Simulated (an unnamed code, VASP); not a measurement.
**Two plane-wave programs on KF**

INCAR

```
ALGO = Normal
EDIFF = 1E-6
ENCUT = 600
GGA = PE
GGA_COMPAT = F
ISIF = 2
ISMEAR = 0
LASPH = T
LCHARG = F
LREAL = F
LWAVE = F
NBANDS = 15
NELM = 120
PREC = Accurate
SIGMA = 0.02
```

Contents of KPOINTS:

```
k-points
0
Gamma
  8 8 8
```

The input POSCAR:

```
KF
1.0
    0.0000000000      2.6819588456      2.6819588456
    2.6819588456      0.0000000000      2.6819588456
    2.6819588456      2.6819588456      0.0000000000
K F
1 1
Direct
    0.0000000000      0.0000000000      0.0000000000
    0.5000000000      0.5000000000      0.5000000000
```

Input for the unnamed code:

```yaml
crystal:
  lattice:
    - [0.0, 2.6819588456, 2.6819588456]
    - [2.6819588456, 0.0, 2.6819588456]
    - [2.6819588456, 2.6819588456, 0.0]
  atoms:
    - { symbol: K, position: [0.0, 0.0, 0.0] }
    - { symbol: F, position: [0.5, 0.5, 0.5] }
basis:
  ecutwfc: 420
kpoints:
  mp_grid: { grid: [8, 8, 8] }
hamiltonian:
  xc: pbe
scf:
  occupations: { method: gaussian, width: 0.02 }
output:
  forces: true
  stress: true
  eigenvalues: true
  write_density: true
  write_potential: true
  elf: true
  volumetric_format: npy
```

Alike in both runs: task single point; functional PBE; k mesh 8 × 8 × 8; occupations gaussian, width 0.02 eV; no spin polarisation.

```csv
,VASP,unnamed code
version,VASP 6.6.1,unnamed code
potentials or method,"VASP PAW PBE potentials, release 64 (K_sv, F)","scalar-relativistic, plane waves, PAW"
plane-wave cutoff (eV),600,420
valence electrons in the cell,16,16
```

The unnamed code gave:

```
gap on the k mesh at the Fermi level (eV) : 6.12
least direct gap on the mesh (eV)         : 6.12
pressure (GPa)                            : 1.0
```

Estimate VASP's values.

gap on the k mesh at the Fermi level (eV): 6.11; least direct gap on the mesh (eV): 6.11; pressure (GPa): 1.0.

Run times:

- unnamed code: 0.67 s of wall time on 1 thread of an Intel Xeon 6975P-C (Granite Rapids), started by `dft run input.yaml --threads 1 --pin off --max-ram 2560MiB --backend cpu --events-out ev --progress --plain --runs-dir out`.

Each time is that of a single run on a host shared with other jobs, which can slow it. A time includes anything else that the run computed. The unnamed code was a development build.
